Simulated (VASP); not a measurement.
# P (Im-3m) in VASP: notebook

Runs on P. Level: PBE. Tasks: electric field gradients.

Everything below comes from runs of VASP 6.6.1. Logs are shortened: lines on timing, memory, paths and dates and some standing lists are left out, and cuts for length are marked.

**1. The cell of the first run**

Symmetry: Im-3m, No. 229, cubic system. Conventional cell: a = 3.055 Å, b = 3.055 Å, c = 3.055 Å, α = 90.00°, β = 90.00°, γ = 90.00°. Within 3.5 Å of P (site symmetry m-3m) lie 14 P at 2.65 to 3.05 Å.

This isn't the form of P at room conditions, which is orthorhombic.

**2. Electric field gradients, PBE**

Contents of INCAR:

```
  PREC = Accurate
  ENCUT = 520
  EDIFF = 1E-8
  ISMEAR = -1
  SIGMA = 0.03
  LREAL = F
  LASPH = T
  NELM = 60
  ALGO = Normal
  ISIF = 2
  LWAVE = F
  LCHARG = F
  GGA = PE
  LEFG = T
  NBANDS = 8
```

Contents of KPOINTS:

```
Automatic mesh
0
Gamma
  16 16 16
```

Contents of POSCAR:

```
P
1.0
   -1.5273685236      1.5273685236      1.5273685236
    1.5273685236     -1.5273685236      1.5273685236
    1.5273685236      1.5273685236     -1.5273685236
P
1
Direct
    0.0000000000      0.0000000000      0.0000000000
```

Potentials or basis: VASP PAW PBE potentials, release 64 (P).

Started as:

```console
> cat potpaw_PBE.64/P/POTCAR > POTCAR
> mpirun -np 1 vasp_std > vasp.out
```

OUTCAR:

```text
PREC = Accurate
   ENCUT = 520
   EDIFF = 1E-8
   ISMEAR = -1
   LREAL = F
   LASPH = T
   NELM = 60
   ISIF = 2
   GGA = PE

 ion  position               nearest neighbor table
   1  0.000  0.000  0.000-

  LATTYP: Found a body centered cubic cell.
 ALAT       =     3.0547370472

  Lattice vectors:

 A1 = (  -1.5273685236,   1.5273685236,   1.5273685236)
 A2 = (   1.5273685236,  -1.5273685236,   1.5273685236)
 A3 = (   1.5273685236,   1.5273685236,  -1.5273685236)

Analysis of symmetry for initial positions (statically):
=====================================================================
 Subroutine PRICEL returns:
 Original cell was already a primitive cell.

 Routine SETGRP: Setting up the symmetry group for a
 body centered cubic supercell.

 Subroutine GETGRP returns: Found 48 space group operations
 (whereof 48 operations were pure point group operations)
 out of a pool of 48 trial point group operations.

The static configuration has the point symmetry O_h .

Analysis of symmetry for dynamics (positions and initial velocities):
=====================================================================
 Subroutine PRICEL returns:
 Original cell was already a primitive cell.

 Routine SETGRP: Setting up the symmetry group for a
 body centered cubic supercell.

 Subroutine GETGRP returns: Found 48 space group operations
 (whereof 48 operations were pure point group operations)
 out of a pool of 48 trial point group operations.

The dynamic configuration has the point symmetry O_h .

 Subroutine INISYM returns: Found 48 space group operations
 (whereof 48 operations are pure point group operations),
 and found     1 'primitive' translations

----------------------------------------------------------------------------------------

                                     Primitive cell

  volume of cell :      14.2525

  direct lattice vectors                    reciprocal lattice vectors
    -1.527368524  1.527368524  1.527368524     0.000000000  0.327360419  0.327360419
     1.527368524 -1.527368524  1.527368524     0.327360419  0.000000000  0.327360419
     1.527368524  1.527368524 -1.527368524     0.327360419  0.327360419  0.000000000

  length of vectors
     2.645479885  2.645479885  2.645479885     0.462957544  0.462957544  0.462957544

  position of ions in fractional coordinates (direct lattice)
     0.000000000  0.000000000  0.000000000

  ion indices of the primitive-cell ions
   primitive index   ion index
                 1           1

----------------------------------------------------------------------------------------

 KPOINTS: Automatic mesh

Automatic generation of k-mesh.
 Grid dimensions read from file:
 generate k-points for:   16   16   16

 Generating k-lattice:

  Cartesian coordinates                     Fractional coordinates (reciprocal lattice)
     0.000000000  0.020460026  0.020460026     0.062500000  0.000000000  0.000000000
     0.020460026  0.000000000  0.020460026     0.000000000  0.062500000  0.000000000
     0.020460026  0.020460026  0.000000000     0.000000000  0.000000000  0.062500000

  Length of vectors
     0.028934847  0.028934847  0.028934847

  Shift w.r.t. Gamma in fractional coordinates (k-lattice)
     0.000000000  0.000000000  0.000000000

 Subroutine IBZKPT returns following result:
 ===========================================

 Found    145 irreducible k-points:

 Following reciprocal coordinates:
            Coordinates               Weight
  0.000000  0.000000  0.000000      1.000000
  0.062500  0.000000  0.000000     12.000000
  0.125000  0.000000  0.000000     12.000000
  0.187500  0.000000  0.000000     12.000000
  0.250000  0.000000  0.000000     12.000000
  0.312500  0.000000  0.000000     12.000000
[... 16 lines left out ...]
  0.187500  0.187500  0.000000     24.000000
  0.250000  0.187500 -0.000000     48.000000
 [... further k-points ...]
   k-points           NKPTS =    145   k-points in BZ     NKDIM =    145   number of bands    NBANDS=      8
   number of dos      NEDOS =    301   number of ions     NIONS =      1
   total plane-waves  NPLWV =   8000
   dimension x,y,z NGX =    20 NGY =   20 NGZ =   20
   dimension x,y,z NGXF=    40 NGYF=   40 NGZF=   40
   ions per type =               1
   NGX,Y,Z   is equivalent  to a cutoff of  12.57, 12.57, 12.57 a.u.
   NGXF,Y,Z  is equivalent  to a cutoff of  25.14, 25.14, 25.14 a.u.
 SYSTEM =  unknown system
   PREC   = accura    normal or accurate (medium, high low for compatibility)
   ISTART =      0    job   : 0-new  1-cont  2-samecut
   ICHARG =      2    charge: 1-file 2-atom 10-const
   ISPIN  =      1    spin polarized calculation?
   LNONCOLLINEAR =      F non collinear calculations
   LSORBIT =      F    spin-orbit coupling
   LASPH  =      T    aspherical Exc in radial PAW
   ENCUT  =  520.0 eV  38.22 Ry    6.18 a.u.   4.92  4.92  4.92*2*pi/ulx,y,z
   NELM   =     60;   NELMIN=  2; NELMDL= -5     # of ELM steps
   EDIFF  = 0.1E-07   stopping-criterion for ELM
   LREAL  =      F    real-space projection
   EDIFFG = 0.1E-06   stopping-criterion for IOM
   NSW    =      0    number of steps for IOM
   IBRION =     -1    ionic relax: 0-MD 1-quasi-New 2-CG
   NFREE  =      0    steps in history (QN), initial steepest desc. (CG)
   ISIF   =      2    stress and relaxation
   ISYM   =      2    0-nonsym 1-usesym 2-fastsym
   POTIM  = 0.5000    time-step for ionic-motion
   TEBEG  =    0.0;   TEEND  =   0.0 temperature during run
   PSTRESS=    0.0 pullay stress
   NELECT =       5.0000    total number of electrons
   NUPDOWN=      -1.0000    fix difference up-down
   EMIN   =  10.00;   EMAX   =-10.00  energy-range for DOS
   EFERMI =   0.00;   METHOD = LEGACY
   ISMEAR =    -1;   SIGMA  =   0.03  broadening in eV -4-tet -1-fermi 0-gaus
   EFERMI_NEDOS =   21; number of points for ismear=-14 and -15
   IALGO  =     38    algorithm
   IMIX   =      4    mixing-type and parameters
     AMIX     =   0.40;   BMIX     =  1.00
     AMIX_MAG =   1.60;   BMIX_MAG =  1.00
  volume/ion in A,a.u.               =      14.25        96.18
  Fermi-wavevector in a.u.,A,eV,Ry     =   1.154607  2.181892 18.138175  1.333118
  Thomas-Fermi vector in A             =   2.291243
   LORBIT       =      0    0 simple, 1 ext, 2 COOP (PROOUT), +10 PAW based schemes
   GGA     = PE    functional components
   LHFCALC =     F    Hartree Fock is set to
   AEXX    =    0.0000 exact exchange contribution
   IVDW    =     0    specifies the selected vdW correction
   LEPSILON=     F    determine dielectric tensor
   LRPA    =     F    only Hartree local field effects (RPA)
 non-spin polarized calculation
  energy-cutoff  :      520.00
  volume of cell :       14.25
 maximum number of plane-waves:       402
   NGX =  9   NGY =  9   NGZ =  9

 number of electron       5.0000002 magnetization

 Free energy of the ion-electron system (eV)
  ---------------------------------------------------
  ext. energy  EPLUGINS =         0.00000000
  ---------------------------------------------------
  free energy    TOTEN  =        -4.68037012 eV

  energy without entropy =       -4.67865321  energy(sigma->0) =       -4.67951167

 E-fermi :   9.9567     XC(G=0): -11.5658

 val. band max:        9.9445498683   @ k =  -0.3750   0.4375   0.1250
 cond. band min:       9.9739280104   @ k =  -0.3125   0.3125   0.2500
 fundamental gap:      0.0293781421
 Fermi energy:         9.9567034536

 k-point     1 :       0.0000    0.0000    0.0000
  band No.  band energies     occupation
      1      -6.4541      2.00000
      2      17.1314      0.00000
      3      17.1314      0.00000
      4      17.1314      0.00000
      5      21.9643      0.00000
      6      21.9643      0.00000
      7      21.9643      0.00000
      8      25.9220      0.00000

 k-point     2 :       0.0625    0.0000    0.0000
  band No.  band energies     occupation
      1      -6.3366      2.00000
      2      16.3541      0.00000
      3      16.6943      0.00000
      4      17.0562      0.00000
      5      21.6248      0.00000
      6      22.0975      0.00000
      7      22.6075      0.00000
      8      25.1856      0.00000

 k-point     3 :       0.1250    0.0000    0.0000
  band No.  band energies     occupation
      1      -5.9847      2.00000
      2      14.5122      0.00000
      3      15.7854      0.00000
      4      16.8408      0.00000
      5      20.8249      0.00000
      6      21.8247      0.00000
      7      24.1318      0.00000
      8      24.7062      0.00000

 k-point     4 :       0.1875    0.0000    0.0000
  band No.  band energies     occupation
      1      -5.4004      2.00000
      2      12.2250      0.00000
      3      14.8316      0.00000
      4      16.5194      0.00000
      5      19.8960      0.00000
      6      20.9230      0.00000
      7      25.1625      0.00000
      8      25.6517      0.00000

 k-point     5 :       0.2500    0.0000    0.0000
  band No.  band energies     occupation
      1      -4.5879      2.00000
      2       9.8190      1.97990
      3      13.9886      0.00000
      4      16.1479      0.00000
      5      19.0277      0.00000
      6      19.9851      0.00000
      7      25.9886      0.00000
      8      26.0026      0.00000
[... 177 lines left out ...]
 k-point    22 :       0.4375    0.1250    0.0000
  band No.  band energies     occupation
      1       0.3087      2.00000
      2       2.4582      2.00000
      3      10.2208      0.00030
      4      13.7382      0.00000
      5      18.7380      0.00000
      6      21.1240      0.00000
      7      27.8384      0.00000
      8      27.9059      0.00000

 k-point    23 :       0.1875    0.1875    0.0000
  band No.  band energies     occupation
      1      -3.3248      2.00000
      2       8.5993      2.00000
      3      10.2795      0.00004
      4      14.3684      0.00000
      5      20.0486      0.00000
      6      21.8052      0.00000
      7      25.5407      0.00000
      8      27.0565      0.00000

 k-point    24 :       0.2500    0.1875   -0.0000
  band No.  band energies     occupation
      1      -2.1985      2.00000
      2       6.8167      2.00000
      3       9.1634      2.00000
      4      13.8748      0.00000
      5      19.9589      0.00000
      6      22.0808      0.00000
      7      25.9707      0.00000
      8      28.0143      0.00000

 [... further k-points ...]

------------------------ aborting loop because EDIFF is reached ----------------------------------------

  FORCE on cell =-STRESS in cart. coord.  units (eV):
  Direction    XX          YY          ZZ          XY          YZ          ZX
  --------------------------------------------------------------------------------------
  -------------------------------------------------------------------------------------
  Total       -0.0147315     -0.0147315     -0.0147315      0.0000000      0.0000000      0.0000000
  in kB       -1.6560169     -1.6560169     -1.6560169      0.0000000      0.0000000      0.0000000
  external PRESSURE =      -1.6560169 kB  Pullay stress =       0.0000000 kB

 VOLUME and BASIS-vectors are now :
 -----------------------------------------------------------------------------
  energy-cutoff  :      520.00
  volume of cell :       14.25
      direct lattice vectors                 reciprocal lattice vectors
    -1.527368524  1.527368524  1.527368524     0.000000000  0.327360419  0.327360419
     1.527368524 -1.527368524  1.527368524     0.327360419  0.000000000  0.327360419
     1.527368524  1.527368524 -1.527368524     0.327360419  0.327360419  0.000000000

 POSITION                                       TOTAL-FORCE (eV/Angst)
 -----------------------------------------------------------------------------------
      0.00000      0.00000      0.00000        -0.000000     -0.000000     -0.000000
 -----------------------------------------------------------------------------------
    total drift:                               -0.000000      0.000000      0.000000

  FREE ENERGIE OF THE ION-ELECTRON SYSTEM (eV)
  ---------------------------------------------------
  free  energy   TOTEN  =        -4.6803701232 eV

  energy  without entropy=       -4.6786532092  energy(sigma->0) =       -4.67951167

 Electric field gradients (V/A^2)
---------------------------------------------------------------------
 ion       V_xx      V_yy      V_zz      V_xy      V_xz      V_yz
---------------------------------------------------------------------
   1       0.000    -0.000    -0.000     0.000     0.000     0.000
---------------------------------------------------------------------

 Electric field gradients after diagonalization (V/A^2)
 (convention: |V_zz| > |V_xx| > |V_yy|)
----------------------------------------------------------------------
 ion       V_xx      V_yy      V_zz     asymmetry (V_yy - V_xx)/ V_zz
----------------------------------------------------------------------
   1      -0.000    -0.000     0.001       0.000
----------------------------------------------------------------------

           NMR quadrupolar parameters

 Cq : quadrupolar parameter    Cq=e*Q*V_zz/h
 eta: asymmetry parameters     (V_yy - V_xx)/ V_zz
 Q  : nuclear electric quadrupole moment in mb (millibarn)
----------------------------------------------------------------------
 ion       Cq(MHz)       eta       Q (mb)
----------------------------------------------------------------------
   1       0.000       0.000       1.000
----------------------------------------------------------------------
```

It took 12 s on 1 thread of AMD EPYC 7R43 (Zen 3), shared host; peak memory 0.09 GiB.

What came out:

```
Free energy                             : -4.6804 eV
Pressure                                : -0.2 GPa
Band gap on the k mesh                  : zero (an odd number of electrons rules out a gap without spin polarisation)
Largest electric field gradient by atom : zero within the noise of the run
```

[end of part 1 of 2]
